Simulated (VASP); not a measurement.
# Ca (I4/mmm) in VASP: further runs

Runs on Ca. Level: PBEsol. Tasks: single point.

All numbers are computed with VASP 6.6.1; they aren't measurements. Logs are shortened: lines on timing, memory, paths and dates and some standing lists are left out, and cuts for length are marked.

### Step 1. The cell of the first run

Symmetry: I4/mmm, No. 139, tetragonal system. The conventional cell has a = 4.241 Å, b = 4.241 Å, c = 4.358 Å, α = 90.00°, β = 90.00°, γ = 90.00°. Within 4.9 Å of Ca (site symmetry 4/mmm) lie 14 Ca at 3.71 to 4.36 Å.

### Step 2. Single point, PBEsol (biaxial strain in the a-b plane: -2.0 %)

INCAR reads:

```
PREC = Accurate
ENCUT = 520
EDIFF = 1E-6
ISMEAR = 0
SIGMA = 0.1
LREAL = False
LASPH = True
NELM = 80
ALGO = Fast
ISIF = 2
LWAVE = False
LCHARG = False
GGA = PS
NBANDS = 17
```

KPOINTS reads:

```
Automatic mesh
0
Gamma
  10 10 10
```

POSCAR reads:

```
Ca
1.0
    4.2409700586      0.0000000000      0.0000000000
    0.0000000000      4.2409700586      0.0000000000
    0.0000000000      0.0000000000      4.3577623546
Ca
2
Direct
    0.0000000000      0.0000000000      0.5000000000
    0.5000000000      0.5000000000      0.0000000000
```

Potentials or basis: VASP PAW PBE potentials, release 64 (Ca_sv).

Started as:

```
$ cat potpaw_PBE.64/Ca_sv/POTCAR > POTCAR
$ mpirun -np 1 vasp_std > vasp.out
```

OUTCAR:

```text
PREC = Accurate
   ENCUT = 520
   EDIFF = 1E-6
   ISMEAR = 0
   LREAL = False
   LASPH = True
   NELM = 80
   ISIF = 2
   GGA = PS

 ion  position               nearest neighbor table
   1  0.000  0.000  0.500-
   2  0.500  0.500  0.000-

  LATTYP: Found a simple tetragonal cell.
 ALAT       =     4.2409700586
 C/A-ratio  =     1.0275390522

  Lattice vectors:

 A1 = (   4.2409700586,   0.0000000000,   0.0000000000)
 A2 = (   0.0000000000,   4.2409700586,   0.0000000000)
 A3 = (   0.0000000000,   0.0000000000,   4.3577623546)

Analysis of symmetry for initial positions (statically):
=====================================================================
 Subroutine PRICEL returns following result:

  LATTYP: Found a body centered tetragonal cell.
 ALAT       =     4.2409700586
 C/A-ratio  =     1.0275390522

  Lattice vectors:

 A1 = (  -2.1204850293,  -2.1204850293,  -2.1788811773)
 A2 = (   2.1204850293,   2.1204850293,  -2.1788811773)
 A3 = (   2.1204850293,  -2.1204850293,   2.1788811773)

   2 primitive cells build up your supercell.

 Routine SETGRP: Setting up the symmetry group for a
 simple tetragonal supercell.

 Subroutine GETGRP returns: Found 16 space group operations
 (whereof 16 operations were pure point group operations)
 out of a pool of 16 trial point group operations.

The static configuration has the point symmetry D_4h.

Analysis of symmetry for dynamics (positions and initial velocities):
=====================================================================
 Subroutine PRICEL returns following result:

  LATTYP: Found a body centered tetragonal cell.
 ALAT       =     4.2409700586
 C/A-ratio  =     1.0275390522

  Lattice vectors:

 A1 = (  -2.1204850293,  -2.1204850293,  -2.1788811773)
 A2 = (   2.1204850293,   2.1204850293,  -2.1788811773)
 A3 = (   2.1204850293,  -2.1204850293,   2.1788811773)

   2 primitive cells build up your supercell.

 Routine SETGRP: Setting up the symmetry group for a
 simple tetragonal supercell.

 Subroutine GETGRP returns: Found 16 space group operations
 (whereof 16 operations were pure point group operations)
 out of a pool of 16 trial point group operations.

The dynamic configuration has the point symmetry D_4h.

 Subroutine INISYM returns: Found 16 space group operations
 (whereof 16 operations are pure point group operations),
 and found     2 'primitive' translations

----------------------------------------------------------------------------------------

                                     Primitive cell

  volume of cell :      39.1890

  direct lattice vectors                    reciprocal lattice vectors
    -2.120485029 -2.120485029 -2.178881177    -0.000000000 -0.235795110 -0.229475570
     2.120485029  2.120485029 -2.178881177     0.235795110  0.000000000 -0.229475570
     2.120485029 -2.120485029  2.178881177     0.235795110 -0.235795110  0.000000000

  length of vectors
     3.706809505  3.706809505  3.706809505     0.329026399  0.329026399  0.333464642

  position of ions in fractional coordinates (direct lattice)
     0.500000000  0.500000000  0.000000000

  ion indices of the primitive-cell ions
   primitive index   ion index
                 1           1

----------------------------------------------------------------------------------------

 KPOINTS: Automatic mesh

Automatic generation of k-mesh.
 Grid dimensions read from file:
 generate k-points for:   10   10   10

 Generating k-lattice:

  Cartesian coordinates                     Fractional coordinates (reciprocal lattice)
     0.023579511  0.000000000  0.000000000     0.100000000  0.000000000  0.000000000
     0.000000000  0.023579511  0.000000000     0.000000000  0.100000000  0.000000000
     0.000000000  0.000000000  0.022947557     0.000000000  0.000000000  0.100000000

  Length of vectors
     0.023579511  0.023579511  0.022947557

  Shift w.r.t. Gamma in fractional coordinates (k-lattice)
     0.000000000  0.000000000  0.000000000

 Subroutine IBZKPT returns following result:
 ===========================================

 Found    126 irreducible k-points:

 Following reciprocal coordinates:
            Coordinates               Weight
  0.000000  0.000000  0.000000      1.000000
  0.100000  0.000000  0.000000      4.000000
  0.200000  0.000000  0.000000      4.000000
  0.300000  0.000000  0.000000      4.000000
  0.400000  0.000000  0.000000      4.000000
  0.500000  0.000000  0.000000      2.000000
[... 16 lines left out ...]
  0.100000  0.000000  0.100000      8.000000
  0.200000  0.000000  0.100000      8.000000
 [... further k-points ...]
   k-points           NKPTS =    126   k-points in BZ     NKDIM =    126   number of bands    NBANDS=     17
   number of dos      NEDOS =    301   number of ions     NIONS =      2
   total plane-waves  NPLWV =  32768
   dimension x,y,z NGX =    32 NGY =   32 NGZ =   32
   dimension x,y,z NGXF=    64 NGYF=   64 NGZF=   64
   ions per type =               2
   NGX,Y,Z   is equivalent  to a cutoff of  12.54, 12.54, 12.21 a.u.
   NGXF,Y,Z  is equivalent  to a cutoff of  25.09, 25.09, 24.42 a.u.
 SYSTEM =  unknown system
   PREC   = accura    normal or accurate (medium, high low for compatibility)
   ISTART =      0    job   : 0-new  1-cont  2-samecut
   ICHARG =      2    charge: 1-file 2-atom 10-const
   ISPIN  =      1    spin polarized calculation?
   LNONCOLLINEAR =      F non collinear calculations
   LSORBIT =      F    spin-orbit coupling
   LASPH  =      T    aspherical Exc in radial PAW
   ENCUT  =  520.0 eV  38.22 Ry    6.18 a.u.   7.89  7.89  8.10*2*pi/ulx,y,z
   NELM   =     80;   NELMIN=  2; NELMDL= -5     # of ELM steps
   EDIFF  = 0.1E-05   stopping-criterion for ELM
   LREAL  =      F    real-space projection
   EDIFFG = 0.1E-04   stopping-criterion for IOM
   NSW    =      0    number of steps for IOM
   IBRION =     -1    ionic relax: 0-MD 1-quasi-New 2-CG
   NFREE  =      0    steps in history (QN), initial steepest desc. (CG)
   ISIF   =      2    stress and relaxation
   ISYM   =      2    0-nonsym 1-usesym 2-fastsym
   POTIM  = 0.5000    time-step for ionic-motion
   TEBEG  =    0.0;   TEEND  =   0.0 temperature during run
   PSTRESS=    0.0 pullay stress
   NELECT =      20.0000    total number of electrons
   NUPDOWN=      -1.0000    fix difference up-down
   EMIN   =  10.00;   EMAX   =-10.00  energy-range for DOS
   EFERMI =   0.00;   METHOD = LEGACY
   ISMEAR =     0;   SIGMA  =   0.10  broadening in eV -4-tet -1-fermi 0-gaus
   EFERMI_NEDOS =   21; number of points for ismear=-14 and -15
   IALGO  =     68    algorithm
   IMIX   =      4    mixing-type and parameters
     AMIX     =   0.40;   BMIX     =  1.00
     AMIX_MAG =   1.60;   BMIX_MAG =  1.00
  volume/ion in A,a.u.               =      39.19       264.46
  Fermi-wavevector in a.u.,A,eV,Ry     =   1.038373  1.962241 14.670062  1.078219
  Thomas-Fermi vector in A             =   2.172855
   LORBIT       =      0    0 simple, 1 ext, 2 COOP (PROOUT), +10 PAW based schemes
   GGA     = PS    functional components
   LHFCALC =     F    Hartree Fock is set to
   AEXX    =    0.0000 exact exchange contribution
   IVDW    =     0    specifies the selected vdW correction
   LEPSILON=     F    determine dielectric tensor
   LRPA    =     F    only Hartree local field effects (RPA)
 non-spin polarized calculation
 RMM-DIIS sequential band-by-band and
 Gauss-broadening in eV      SIGMA  =   0.10
  energy-cutoff  :      520.00
  volume of cell :       78.38
 maximum number of plane-waves:      2136
 NGX is ok and might be reduce to    32

 number of electron      19.9999996 magnetization

 Free energy of the ion-electron system (eV)
  ---------------------------------------------------
  ext. energy  EPLUGINS =         0.00000000
  ---------------------------------------------------
  free energy    TOTEN  =        -4.23893745 eV

  energy without entropy =       -4.22316912  energy(sigma->0) =       -4.23105329

 E-fermi :   2.2471     XC(G=0):  -8.0463

 val. band max:        2.2459367851   @ k =   0.1000   0.1000   0.0000
 cond. band min:       2.2507428381   @ k =   0.4000   0.1000   0.4000
 fundamental gap:      0.0048060531
 Fermi energy:         2.2471334475

 k-point     1 :       0.0000    0.0000    0.0000
  band No.  band energies     occupation
      1     -39.4623      2.00000
      2     -39.4247      2.00000
      3     -20.5774      2.00000
      4     -20.5739      2.00000
      5     -20.5739      2.00000
      6     -20.4442      2.00000
[... 9 lines left out ...]
     16       5.8625      0.00000
     17       6.5202      0.00000

 k-point     2 :       0.1000    0.0000    0.0000
  band No.  band energies     occupation
      1     -39.4612      2.00000
      2     -39.4255      2.00000
      3     -20.5740      2.00000
      4     -20.5737      2.00000
      5     -20.5705      2.00000
      6     -20.4507      2.00000
[... 9 lines left out ...]
     16       5.7197      0.00000
     17       5.8435      0.00000

 k-point     3 :       0.2000    0.0000    0.0000
  band No.  band energies     occupation
      1     -39.4582      2.00000
      2     -39.4278      2.00000
      3     -20.5732      2.00000
      4     -20.5632      2.00000
      5     -20.5607      2.00000
      6     -20.4685      2.00000
[... 9 lines left out ...]
     16       5.3275      0.00000
     17       5.4253      0.00000

 k-point     4 :       0.3000    0.0000    0.0000
  band No.  band energies     occupation
      1     -39.4536      2.00000
      2     -39.4314      2.00000
      3     -20.5693      2.00000
      4     -20.5470      2.00000
      5     -20.5457      2.00000
      6     -20.4935      2.00000
[... 9 lines left out ...]
     16       4.9660      0.00000
     17       4.9978      0.00000

 k-point     5 :       0.4000    0.0000    0.0000
  band No.  band energies     occupation
      1     -39.4479      2.00000
      2     -39.4363      2.00000
      3     -20.5597      2.00000
      4     -20.5270      2.00000
      5     -20.5269      2.00000
      6     -20.5200      2.00000
[... 9 lines left out ...]
     16       4.7069      0.00000
     17       5.2375      0.00000

 k-point     6 :       0.5000    0.0000    0.0000
  band No.  band energies     occupation
      1     -39.4420      2.00000
      2     -39.4420      2.00000
      3     -20.5431      2.00000
      4     -20.5431      2.00000
      5     -20.5067      2.00000
      6     -20.5067      2.00000
[... 9 lines left out ...]
     16       4.5413      0.00000
     17       5.5520      0.00000

 k-point     7 :       0.1000    0.1000    0.0000
  band No.  band energies     occupation
      1     -39.4602      2.00000
      2     -39.4262      2.00000
      3     -20.5793      2.00000
      4     -20.5703      2.00000
      5     -20.5621      2.00000
      6     -20.4624      2.00000
[... 9 lines left out ...]
     16       5.4936      0.00000
     17       5.7145      0.00000

 k-point     8 :       0.2000    0.1000    0.0000
  band No.  band energies     occupation
      1     -39.4573      2.00000
      2     -39.4284      2.00000
      3     -20.5829      2.00000
      4     -20.5602      2.00000
      5     -20.5488      2.00000
      6     -20.4838      2.00000
[... 9 lines left out ...]
     16       5.0172      0.00000
     17       5.7326      0.00000
[... 203 lines left out ...]
      1     -39.4425      2.00000
      2     -39.4389      2.00000
      3     -20.6250      2.00000
      4     -20.6131      2.00000
      5     -20.5092      2.00000
      6     -20.4959      2.00000
[... 9 lines left out ...]
     16       5.8082      0.00000
     17       6.0856      0.00000

 k-point    20 :       0.5000    0.4000    0.0000
  band No.  band energies     occupation
      1     -39.4406      2.00000
      2     -39.4406      2.00000
      3     -20.6246      2.00000
      4     -20.6246      2.00000
      5     -20.5023      2.00000
      6     -20.5023      2.00000
[... 9 lines left out ...]
     16       5.6889      0.00000
     17       6.1356      0.00000

 k-point    21 :       0.5000    0.5000    0.0000
  band No.  band energies     occupation
      1     -39.4404      2.00000
      2     -39.4404      2.00000
      3     -20.6304      2.00000
      4     -20.6304      2.00000
      5     -20.5020      2.00000
      6     -20.5020      2.00000
[... 9 lines left out ...]
     16       5.7959      0.00000
     17       6.1347      0.00000

 k-point    22 :       0.0000    0.0000    0.1000
  band No.  band energies     occupation
      1     -39.4613      2.00000
      2     -39.4255      2.00000
      3     -20.5764      2.00000
      4     -20.5706      2.00000
      5     -20.5706      2.00000
      6     -20.4473      2.00000
[... 9 lines left out ...]
     16       5.8974      0.00000
     17       5.9467      0.00000

 k-point    23 :       0.1000    0.0000    0.1000
  band No.  band energies     occupation
      1     -39.4603      2.00000
      2     -39.4262      2.00000
      3     -20.5808      2.00000
      4     -20.5674      2.00000
      5     -20.5629      2.00000
      6     -20.4598      2.00000
[... 9 lines left out ...]
     16       5.5876      0.00000
     17       5.6938      0.00000

 k-point    24 :       0.2000    0.0000    0.1000
  band No.  band energies     occupation
      1     -39.4574      2.00000
      2     -39.4284      2.00000
      3     -20.5839      2.00000
      4     -20.5580      2.00000
      5     -20.5493      2.00000
      6     -20.4821      2.00000
[... 9 lines left out ...]
     16       5.2115      0.00000
     17       5.4135      0.00000

 [... further k-points ...]

------------------------ aborting loop because EDIFF is reached ----------------------------------------

  FORCE on cell =-STRESS in cart. coord.  units (eV):
  Direction    XX          YY          ZZ          XY          YZ          ZX
  --------------------------------------------------------------------------------------
  -------------------------------------------------------------------------------------
  Total        0.2400434      0.2400434      0.2986808      0.0000000      0.0000000      0.0000000
  in kB        4.9068907      4.9068907      6.1055378      0.0000000      0.0000000      0.0000000
  external PRESSURE =       5.3064397 kB  Pullay stress =       0.0000000 kB

 VOLUME and BASIS-vectors are now :
 -----------------------------------------------------------------------------
  energy-cutoff  :      520.00
  volume of cell :       78.38
      direct lattice vectors                 reciprocal lattice vectors
     4.240970059  0.000000000  0.000000000     0.235795110  0.000000000  0.000000000
     0.000000000  4.240970059  0.000000000     0.000000000  0.235795110  0.000000000
     0.000000000  0.000000000  4.357762355     0.000000000  0.000000000  0.229475570

 POSITION                                       TOTAL-FORCE (eV/Angst)
 -----------------------------------------------------------------------------------
      0.00000      0.00000      2.17888         0.000000      0.000000     -0.000000
      2.12049      2.12049      0.00000        -0.000000     -0.000000      0.000000
 -----------------------------------------------------------------------------------
    total drift:                                0.000000     -0.000000     -0.000000

  FREE ENERGIE OF THE ION-ELECTRON SYSTEM (eV)
  ---------------------------------------------------
  free  energy   TOTEN  =        -4.2389374462 eV

  energy  without entropy=       -4.2231691247  energy(sigma->0) =       -4.23105329
```

It took 59 s on 1 thread of Intel Xeon 6975P-C (Granite Rapids), shared host; peak memory 0.27 GiB.

What came out:

```
Free energy            : -4.2389 eV
Pressure               : 0.5 GPa
Band gap on the k mesh : zero (bands 10 and 11 overlap by 0.35 eV)
```

Stress tensor (GPa, compression positive):
```
0.49 0.00 0.00
0.00 0.49 0.00
0.00 0.00 0.61
```

Levels at points of the mesh, in eV from the Fermi level:
| k point | band 7 | band 8 | band 9 | band 10 | band 11 | band 12 | band 13 | band 14 |
| --- | --- | --- | --- | --- | --- | --- | --- | --- |
| (0.00, 0.00, 0.00) | -22.69 | -22.68 | -4.22 | -0.08 | -0.02 | 2.34 | 2.34 | 2.47 |
| (0.50, 0.00, 0.00) | -22.75 | -22.75 | -2.03 | -2.03 | 1.44 | 1.44 | 2.13 | 2.13 |
| (0.50, 0.50, 0.00) | -22.69 | -22.69 | -0.93 | -0.93 | 0.11 | 0.11 | 1.23 | 1.23 |
| (0.00, 0.00, 0.50) | -22.75 | -22.75 | -2.13 | -2.13 | 1.40 | 1.40 | 2.31 | 2.31 |
| (0.50, 0.00, 0.50) | -22.69 | -22.69 | -0.99 | -0.99 | 0.01 | 0.01 | 1.39 | 1.39 |
| (0.50, 0.50, 0.50) | -22.77 | -22.77 | 0.31 | 0.31 | 0.35 | 0.35 | 0.35 | 0.35 |

Caveat: the cell differs from its parent crystal (biaxial strain in the a-b plane: -2.0 %); the PAW data sets were made with another functional, which shifts forces and pressure a little.

[end of part 1 of 2]
